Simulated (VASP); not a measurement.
Here is a VASP 6.6.1 calculation.

The input POSCAR:

```
C20N
1.0
    7.1431247200      0.0000000000      0.0000000000
    0.0000000000      7.1431247200      0.0000000000
    0.0000000000      0.0000000000      7.1431247200
C N
60 3
Direct
    0.0002320159     -0.0004869429      0.0000544301
    0.0025788410      0.2501776344      0.2507174335
    0.2508934488      0.0018549078      0.2507223620
    0.2508887726      0.2501763024      0.0024064871
    0.1261023756      0.1253799625      0.1259293109
    0.1287911019      0.3775680368      0.3781160592
    0.3782912108      0.1280664787      0.3781141105
    0.3782886889      0.3775705196      0.1286147087
    0.0004462607     -0.0002608414      0.5000051238
   -0.0010029764      0.2493372236      0.7497365906
    0.2500501934     -0.0017210176      0.7497358066
    0.2523695008      0.2516476428      0.5059688696
    0.1244902149      0.1237738613      0.6253878238
    0.1241038700      0.3746930037      0.8767143788
    0.3754078659      0.1233939765      0.8767040734
    0.0004501821      0.4994645254      0.0002763403
   -0.0009995117      0.7491941385      0.2498793482
    0.2523707064      0.5054233834      0.2521973329
    0.2500578772      0.7491915463     -0.0011768476
    0.1244946634      0.6248422704      0.1243180672
    0.1241020548      0.8761657050      0.3752435939
    0.3754149140      0.8761659506      0.1239293743
    0.0003465169      0.4996447714      0.5001907060
    0.0015182461      0.7488856812      0.7494254309
    0.2511321147      0.4942199057      0.7496924368
    0.2511334065      0.7491457968      0.4947741050
    0.1280506462      0.6220698756      0.6226197841
    0.1254359310      0.8740691060      0.8746157494
    0.3761725810      0.6226399831      0.8734994770
    0.3761698899      0.8729611856      0.6231860311
    0.5001769922     -0.0002621074      0.0002734008
    0.5061379736      0.2516473983      0.2521891804
    0.7499091938     -0.0017214437      0.2498764887
    0.7499132542      0.2493343368     -0.0011798840
    0.6255574333      0.1237729363      0.1243137282
    0.8768777584      0.1233938085      0.3752375602
    0.8768842283      0.3746973180      0.1239310656
    0.5003667628     -0.0003712744      0.5001881377
    0.4949434507      0.2504203462      0.7496861413
    0.7496022110      0.0007971885      0.7494285492
    0.7498633877      0.2504163713      0.4947724844
    0.6227906293      0.1273288510      0.6226148338
    0.6233647566      0.3754521987      0.8735042170
    0.8747853901      0.1247187537      0.8746092633
    0.8736793602      0.3754549506      0.6231896294
    0.5003673501      0.4996435741      0.0001701744
    0.4949444373      0.7491476386      0.2509565523
    0.7498648663      0.4942227757      0.2509571128
    0.7496008510      0.7488851071      0.0013443842
    0.6227921643      0.6220695531      0.1278763064
    0.6233634523      0.8729582643      0.3759916568
    0.8736765938      0.6226409342      0.3759938150
    0.8747893298      0.8740720090      0.1252596340
    0.5009000222      0.7477992171      0.7483415924
    0.7485255902      0.5001872006      0.7483511761
    0.7485209398      0.7477998321      0.5007270627
    0.6381335607      0.6374085922      0.6379547841
    0.6245758020      0.8757634018      0.8763111751
    0.8764799606      0.6238628046      0.8763063678
    0.8764832587      0.8757657859      0.6244025090
    0.3654538246      0.3647424452      0.6372305596
    0.3654478870      0.6367013554      0.3652703019
    0.6373974112      0.3647441417      0.3652839529
```

INCAR.step1

```
SYSTEM = C20N
  PREC = Accurate
  ENCUT = 520
  EDIFF = 1E-5
  ISMEAR = -1
  SIGMA = 0.01
  LREAL = Auto
  LASPH = .True.
  NELM = 150
  ALGO = Normal
  ISIF = 2
  LWAVE = .True.
  ISPIN = 2
  MAGMOM = 0 0 0 0 0 0 0 0 0 0 0 0 0 0 0 0 0 0 0 0 0 0 0 0 0 0 0 0 0.01 0.01 0 0 0 0 0 0 0 0 0 0 0 0 0.01 0 0.01 0 0 0 0 0 0.01 0.01 0 -0.01 -0.01 -0.01 0.37 0.03 0.03 0.03 0.02 0.02 0.02
  LORBIT = 11
  NUPDOWN = 1.0
  GGA = PE
  NBANDS = 168
  LUSENCCL = .False.
```

INCAR.step2

```
SYSTEM = C20N
  PREC = Accurate
  ENCUT = 520
  EDIFF = 1E-6
  ISMEAR = -1
  SIGMA = 0.01
  LREAL = Auto
  LASPH = .True.
  NELM = 150
  ALGO = Normal
  ISIF = 2
  LWAVE = .False.
  LCHARG = .True.
  ISPIN = 2
  MAGMOM = 0 0 0 0 0 0 0 0 0 0 0 0 0 0 0 0 0 0 0 0 0 0 0 0 0 0 0 0 0.01 0.01 0 0 0 0 0 0 0 0 0 0 0 0 0.01 0 0.01 0 0 0 0 0 0.01 0.01 0 -0.01 -0.01 -0.01 0.37 0.03 0.03 0.03 0.02 0.02 0.02
  LORBIT = 11
  NUPDOWN = 1.0
  GGA = PE
  LHFCALC = .True.
  HFSCREEN = 0.2079
  PRECFOCK = Fast
  LELF = .True.
  LVHAR = .True.
  ISTART = 1
  NBANDS = 168
  LUSENCCL = .False.
```

KPOINTS

```
regular mesh
0
Gamma
  1 1 1
  0 0 0
```

Potentials or basis: VASP PAW PBE potentials, release 64 (C, N).

Command:

```bash
$ cat potpaw_PBE.64/C/POTCAR potpaw_PBE.64/N/POTCAR > POTCAR
$ cp INCAR.step1 INCAR
$ mpirun -np 1 vasp_gam > vasp.out
$ cp INCAR.step2 INCAR
$ mpirun -np 1 vasp_gam > vasp.out
```

**Question.** Estimate the pressure.

**Answer.** -8.9 GPa.

**Question.** Estimate the largest force.

**Answer.** 0.217 eV/Å.

Stress tensor (GPa, compression positive):
```
-8.87 -1.27 -1.28
-1.27 -8.88 -1.28
-1.28 -1.28 -8.87
```

Caveat: the k points lie up to 0.88 Å⁻¹ apart, too coarse for converged energies, forces and pressures; the PAW data sets were made with another functional, which shifts forces and pressure a little; the total moment is fixed, so each spin has its own Fermi level and the state may be an excited one.

The HSE06 single point behind this (63 atoms in its input) took 7.2 min of wall time on one NVIDIA H100 GPU, with one MPI rank of AMD EPYC 7R13 (Zen 3). The host and GPU were shared, so the time is rough.
